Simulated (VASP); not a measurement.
Set up this calculation in VASP 6.6.1, as the native input.

| Quantity | Value |
| --- | --- |
| Task | single point |
| Functional | r2SCAN |
| Potentials or basis | VASP PAW PBE potentials, release 64 (Zr_sv, O) |
| Cutoff | 660 eV |
| k mesh | 8 × 8 × 8 |
| Occupations | gaussian, width 0.05 eV |
| Spin | no spin polarisation |
| Dipole correction | no |
| Further INCAR settings | ALGO = Normal; EDIFF = 1e-06; NBANDS = 19 |

ZrO2:

```
Zr O
1.0
     0.00000    2.54472    2.58289
     2.54472    0.00000    2.58289
     2.54472    2.54472    0.00000
Zr O
1 2
Direct
  0.00000 0.00000 0.00000
  0.25000 0.25000 0.25000
  0.75000 0.75000 0.75000
```

This cell differs from its parent crystal: strain +0.000 along x and y, +0.015 along z.

These files were run (other wordings do the same):

POSCAR

```
ZrO2
1.0
    0.0000000000      2.5447179886      2.5828887584
    2.5447179886      0.0000000000      2.5828887584
    2.5447179886      2.5447179886      0.0000000000
Zr O
1 2
Direct
    0.0000000000      0.0000000000      0.0000000000
    0.2500000000      0.2500000000      0.2500000000
    0.7500000000      0.7500000000      0.7500000000
```

INCAR.step1

```
SYSTEM = ZrO2
ALGO = Normal
EDIFF = 1E-5
ENCUT = 660
GGA = PE
GGA_COMPAT = .FALSE.
ISMEAR = 0
LASPH = .TRUE.
LCHARG = .FALSE.
LREAL = .FALSE.
LWAVE = .TRUE.
NBANDS = 19
NELM = 120
PREC = Accurate
SIGMA = 0.05
```

INCAR.step2

```
SYSTEM = ZrO2
ALGO = Normal
EDIFF = 1E-6
ENCUT = 660
GGA_COMPAT = .FALSE.
ISIF = 2
ISMEAR = 0
ISTART = 1
LASPH = .TRUE.
LCHARG = .FALSE.
LMIXTAU = .TRUE.
LREAL = .FALSE.
LWAVE = .FALSE.
METAGGA = R2SCAN
NBANDS = 19
NELM = 120
PREC = Accurate
SIGMA = 0.05
```

KPOINTS

```
k-points
0
G
  8 8 8
  0 0 0
```

Potentials or basis: VASP PAW PBE potentials, release 64 (Zr_sv, O).

Run with:

```bash
$ cat potpaw_PBE.64/Zr_sv/POTCAR potpaw_PBE.64/O/POTCAR > POTCAR
$ cp INCAR.step1 INCAR
$ mpirun -np 1 vasp_std > vasp.out
$ cp INCAR.step2 INCAR
$ mpirun -np 1 vasp_std > vasp.out
```

It gave:

```json
{"Pressure": "-3.7 GPa", "Band gap on the k mesh": "3.70 eV, indirect (least direct gap 4.15 eV)"}
```

Caveat: the cell differs from its parent crystal (strain +0.000 along x and y, +0.015 along z); the PAW data sets were made with another functional, which shifts forces and pressure a little.

Wall time 91 s on 1 thread of Intel(R) Xeon(R) 6975P-C (Granite Rapids) (shared host), peak memory 0.2 GiB.
